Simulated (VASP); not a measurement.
Nd4S:

```
CELL_PARAMETERS angstrom
-3.20548 3.20548 3.20548
3.20548 -3.20548 3.20548
3.20548 3.20548 -3.20548
ATOMIC_POSITIONS crystal
Nd 0.50000 0.50000 0.50000
Nd 0.50000 0.00000 0.00000
Nd 0.00000 0.00000 0.50000
Nd 0.00000 0.50000 0.00000
S 0.00000 0.00000 0.00000
```

The cell was generated, and may not be a known phase.

| Quantity | Value |
| --- | --- |
| Program | VASP 6.6.1 |
| Task | relaxation of cell and atoms |
| Functional | PBE |
| Potentials or basis | VASP PAW PBE potentials, release 64 (Nd_3, S), 4f in core |
| Cutoff | 500 eV |
| k mesh | 4 × 4 × 4 |
| Occupations | gaussian, width 0.1 eV |
| Spin | no spin polarisation |

At the start: pressure 11.6 GPa; volume 26.35 Å³/atom.

Q: Where does the relaxation end?

A: Over 3 steps the energy falls by 158.9 meV/atom and the volume is 31.45 Å³/atom (+19.3 %); space group Im-3m (No. 229, to 0.1 Å) before and after.

Step by step:
```
step  energy change (eV)  largest force (eV/Å)  pressure (GPa)  volume (Å³)
   1              0.0000                0.0000           11.56       131.75
   2             -0.6432                0.0000           -3.21       171.41
   3             -0.7946                0.0000            0.05       157.24
```

Final structure:
```cif
data_structure
_symmetry_space_group_name_H-M 'P 1'
_symmetry_Int_Tables_number 1
_cell_length_a 5.8892
_cell_length_b 5.8892
_cell_length_c 5.8892
_cell_angle_alpha 109.471
_cell_angle_beta 109.471
_cell_angle_gamma 109.471
_cell_volume 157.24
loop_
_atom_site_label
_atom_site_type_symbol
_atom_site_fract_x
_atom_site_fract_y
_atom_site_fract_z
_atom_site_occupancy
Nd1 Nd 0.50000 0.50000 0.50000 1
Nd2 Nd 0.50000 0.00000 0.00000 1
Nd3 Nd 0.00000 0.00000 0.50000 1
Nd4 Nd 0.00000 0.50000 0.00000 1
S1 S 0.00000 0.00000 0.00000 1
```

Caveat: the volume moved by over 15 % at a fixed basis, so the end points are rough; the run has no spin polarisation.

Timing: the PBE cell relaxation behind this (5 atoms in its input) took 75 s of wall time on one MPI rank of Intel Xeon 6975P-C (Granite Rapids). Launch command: `mpirun -np 1 vasp_std > vasp.out`. The host was shared with other jobs, which can slow a run.
